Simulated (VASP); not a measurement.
# Nb5N (P6/mmm) in VASP: single point with PBE

Aim: the single point of Nb5N with PBE.

Everything below comes from runs of VASP 6.6.1. Logs are shortened: lines on timing, memory, paths and dates and some standing lists are left out, and cuts for length are marked.

## Step 1: The cell of the first run

Symmetry: P6/mmm, No. 191, hexagonal system. Conventional cell: a = 4.638 Å, b = 4.638 Å, c = 5.351 Å, α = 90.00°, β = 90.00°, γ = 120.00°. Within 3.5 Å of Nb (site symmetry 3m) lie 8 Nb at 2.62 to 2.98 Å and 3 N at 3.01 Å. Within 3.5 Å of Nb (site symmetry 6/mmm) lie 2 N at 2.68 Å and 12 Nb at 2.98 Å. Within 3.5 Å of N (site symmetry 6/mmm) lie 14 Nb at 2.68 to 3.01 Å.

The cell was generated, and may not be a known phase.

## Step 2: Single point, PBE

Contents of INCAR:

```
ALGO = Normal ; EDIFF = 1E-6
ENCUT = 600 ; GGA = PE
GGA_COMPAT = F ; ISIF = 2
ISMEAR = 0 ; LASPH = T
LCHARG = F ; LREAL = F
LWAVE = F ; NBANDS = 44
NELM = 120 ; PREC = Accurate
SIGMA = 0.2
```

Contents of KPOINTS:

```
k-points
0
Gamma
  5 5 2
```

Contents of POSCAR:

```
Nb5N
1.0
    4.6382410434      0.0000000032      0.0000000000
   -2.3191205245      4.0168345709      0.0000000000
    0.0000000000      0.0000000000      5.3505720737
Nb N
5 1
Direct
    0.3333333333      0.6666666667      0.2450034181
    0.3333333333      0.6666666667      0.7549965819
    0.6666666667      0.3333333333      0.7549965819
    0.6666666667      0.3333333333      0.2450034181
    0.0000000000      0.0000000000      0.0000000000
    0.0000000000      0.0000000000      0.5000000000
```

Potentials or basis: VASP PAW PBE potentials, release 64 (Nb_sv, N).

Command:

```bash
$ cat potpaw_PBE.64/Nb_sv/POTCAR potpaw_PBE.64/N/POTCAR > POTCAR
$ mpirun -np 1 vasp_std > vasp.out
```

OUTCAR:

```text
EDIFF = 1E-6
   ENCUT = 600
   GGA = PE
   ISIF = 2
   ISMEAR = 0
   LASPH = T
   LREAL = F
   NELM = 120
   PREC = Accurate

 ion  position               nearest neighbor table
   1  0.333  0.667  0.245-   2 2.62   4 2.68   4 2.68   4 2.68   2 2.73   5 2.98   5 2.98   5 2.98

   2  0.333  0.667  0.755-   1 2.62   3 2.68   3 2.68   3 2.68   1 2.73   5 2.98   5 2.98   5 2.98

   3  0.667  0.333  0.755-   4 2.62   2 2.68   2 2.68   2 2.68   4 2.73   5 2.98   5 2.98   5 2.98

   4  0.667  0.333  0.245-   3 2.62   1 2.68   1 2.68   1 2.68   3 2.73   5 2.98   5 2.98   5 2.98

   5  0.000  0.000  0.000-   1 2.98   2 2.98   3 2.98   4 2.98   3 2.98   4 2.98   1 2.98   2 2.98
                             3 2.98   4 2.98   1 2.98   2 2.98
   6  0.000  0.000  0.500-

  LATTYP: Found a hexagonal cell.
 ALAT       =     4.6382410434
 C/A-ratio  =     1.1535778377

  Lattice vectors:

 A1 = (   4.6382410434,   0.0000000032,   0.0000000000)
 A2 = (  -2.3191205245,   4.0168345709,   0.0000000000)
 A3 = (   0.0000000000,   0.0000000000,   5.3505720737)

Analysis of symmetry for initial positions (statically):
=====================================================================
 Subroutine PRICEL returns:
 Original cell was already a primitive cell.

 Routine SETGRP: Setting up the symmetry group for a
 hexagonal supercell.

 Subroutine GETGRP returns: Found 24 space group operations
 (whereof 24 operations were pure point group operations)
 out of a pool of 24 trial point group operations.

The static configuration has the point symmetry D_6h.

Analysis of symmetry for dynamics (positions and initial velocities):
=====================================================================
 Subroutine PRICEL returns:
 Original cell was already a primitive cell.

 Routine SETGRP: Setting up the symmetry group for a
 hexagonal supercell.

 Subroutine GETGRP returns: Found 24 space group operations
 (whereof 24 operations were pure point group operations)
 out of a pool of 24 trial point group operations.

The dynamic configuration has the point symmetry D_6h.

 Subroutine INISYM returns: Found 24 space group operations
 (whereof 24 operations are pure point group operations),
[... 85 lines left out ...]
   LSORBIT =      F    spin-orbit coupling
   LASPH  =      T    aspherical Exc in radial PAW
   ENCUT  =  600.0 eV  44.10 Ry    6.64 a.u.   9.26  9.26 10.69*2*pi/ulx,y,z
   NELM   =    120;   NELMIN=  2; NELMDL= -5     # of ELM steps
   EDIFF  = 0.1E-05   stopping-criterion for ELM
   LREAL  =      F    real-space projection
   EDIFFG = 0.1E-04   stopping-criterion for IOM
   NSW    =      0    number of steps for IOM
   IBRION =     -1    ionic relax: 0-MD 1-quasi-New 2-CG
   NFREE  =      0    steps in history (QN), initial steepest desc. (CG)
   ISIF   =      2    stress and relaxation
   ISYM   =      2    0-nonsym 1-usesym 2-fastsym
   POTIM  = 0.5000    time-step for ionic-motion
   TEBEG  =    0.0;   TEEND  =   0.0 temperature during run
   PSTRESS=    0.0 pullay stress
   NELECT =      70.0000    total number of electrons
   NUPDOWN=      -1.0000    fix difference up-down
   EMIN   =  10.00;   EMAX   =-10.00  energy-range for DOS
   EFERMI =   0.00;   METHOD = LEGACY
   ISMEAR =     0;   SIGMA  =   0.20  broadening in eV -4-tet -1-fermi 0-gaus
   EFERMI_NEDOS =   21; number of points for ismear=-14 and -15
   IALGO  =     38    algorithm
   IMIX   =      4    mixing-type and parameters
     AMIX     =   0.40;   BMIX     =  1.00
     AMIX_MAG =   1.60;   BMIX_MAG =  1.00
  volume/ion in A,a.u.               =      16.61       112.12
  Fermi-wavevector in a.u.,A,eV,Ry     =   1.455107  2.749754 28.808122  2.117337
  Thomas-Fermi vector in A             =   2.572180
   LORBIT       =      0    0 simple, 1 ext, 2 COOP (PROOUT), +10 PAW based schemes
   GGA     = PE    functional components
   LHFCALC =     F    Hartree Fock is set to
   AEXX    =    0.0000 exact exchange contribution
   IVDW    =     0    specifies the selected vdW correction
   LEPSILON=     F    determine dielectric tensor
   LRPA    =     F    only Hartree local field effects (RPA)
 non-spin polarized calculation
 Gauss-broadening in eV      SIGMA  =   0.20
  energy-cutoff  :      600.00
  volume of cell :       99.69
 maximum number of plane-waves:      3358
 NGX is ok and might be reduce to    40

 number of electron      69.9999997 magnetization

 Free energy of the ion-electron system (eV)
  ---------------------------------------------------
  ext. energy  EPLUGINS =         0.00000000
  ---------------------------------------------------
  free energy    TOTEN  =       -54.60674495 eV

  energy without entropy =      -54.51718912  energy(sigma->0) =      -54.56196704

 E-fermi :  10.8744     XC(G=0): -12.3099

 val. band max:       10.8254838868   @ k =   0.2000   0.0000   0.0000
 cond. band min:      10.9335934991   @ k =   0.2000   0.2000   0.5000
 fundamental gap:      0.1081096123
 Fermi energy:        10.8743931350

 k-point     1 :       0.0000    0.0000    0.0000
  band No.  band energies     occupation
      1     -44.1563      2.00000
      2     -43.9354      2.00000
      3     -43.7675      2.00000
      4     -43.6664      2.00000
      5     -43.4521      2.00000
      6     -20.8597      2.00000
[... 459 lines left out ...]
     43      13.1941      0.00000
     44      13.2197      0.00000

------------------------ aborting loop because EDIFF is reached ----------------------------------------

  FORCE on cell =-STRESS in cart. coord.  units (eV):
  Direction    XX          YY          ZZ          XY          YZ          ZX
  --------------------------------------------------------------------------------------
  -------------------------------------------------------------------------------------
  Total        0.2214348      0.2214348     -0.2087169     -0.0000000      0.0000000     -0.0000000
  in kB        3.5589260      3.5589260     -3.3545231     -0.0000000      0.0000000     -0.0000000
  external PRESSURE =       1.2544430 kB  Pullay stress =       0.0000000 kB

 VOLUME and BASIS-vectors are now :
 -----------------------------------------------------------------------------
  energy-cutoff  :      600.00
  volume of cell :       99.69
      direct lattice vectors                 reciprocal lattice vectors
     4.638241043  0.000000003  0.000000000     0.215598972  0.124476125  0.000000000
    -2.319120525  4.016834571  0.000000000    -0.000000000  0.248952249  0.000000000
     0.000000000  0.000000000  5.350572074     0.000000000  0.000000000  0.186895903

 POSITION                                       TOTAL-FORCE (eV/Angst)
 -----------------------------------------------------------------------------------
     -0.00000      2.67789      1.31091        -0.000000      0.000000     -0.010240
     -0.00000      2.67789      4.03966        -0.000000      0.000000      0.010240
      2.31912      1.33894      4.03966         0.000000     -0.000000      0.010240
      2.31912      1.33894      1.31091         0.000000     -0.000000     -0.010240
      0.00000      0.00000      0.00000         0.000000      0.000000     -0.000000
      0.00000      0.00000      2.67529         0.000000      0.000000     -0.000000
 -----------------------------------------------------------------------------------
    total drift:                                0.000000     -0.000000      0.000000

  FREE ENERGIE OF THE ION-ELECTRON SYSTEM (eV)
  ---------------------------------------------------
  free  energy   TOTEN  =       -54.6067449548 eV

  energy  without entropy=      -54.5171891194  energy(sigma->0) =      -54.56196704
```

stdout:

```text
POSCAR found type information on POSCAR NbN
 POSCAR found :  2 types and       6 ions
 scaLAPACK will be used
 LDA part: xc-table for (Slater+PW92), standard interpolation
 POSCAR, INCAR and KPOINTS ok, starting setup
 FFT: planning ... GRIDC
 FFT: planning ... GRID_SOFT
 FFT: planning ... GRID
 WAVECAR not read
 entering main loop
```

Wall time 56 s (1 thread of Intel Xeon 8481C, shared host); peak memory 0.27 GiB.

Results:

```yaml
Free_energy: -54.6067 eV
Pressure: 0.1 GPa
Largest_force: 0.010 eV/Å
Band_gap_on_the_k_mesh: zero (bands 35 and 36 overlap by 0.43 eV)
```

Forces in eV/Å, atoms in the order of the input:
```
Nb   0.000  0.000 -0.010
Nb   0.000  0.000  0.010
Nb   0.000  0.000  0.010
Nb   0.000  0.000 -0.010
Nb   0.000  0.000  0.000
N    0.000  0.000  0.000
```

Levels at points of the mesh, in eV from the Fermi level:
```tsv
k point	band 32	band 33	band 34	band 35	band 36	band 37	band 38	band 39
(0.00, 0.00, 0.00)	-0.51	-0.51	-0.50	-0.50	0.48	0.68	0.97	0.97
(0.00, 0.00, 0.50)	-0.81	-0.67	-0.44	-0.44	-0.16	0.56	0.56	0.92
```

Caveat: the k points lie up to 0.59 Å⁻¹ apart.

The gap in the log of VASP goes by the Fermi energy; the results here count the filled bands.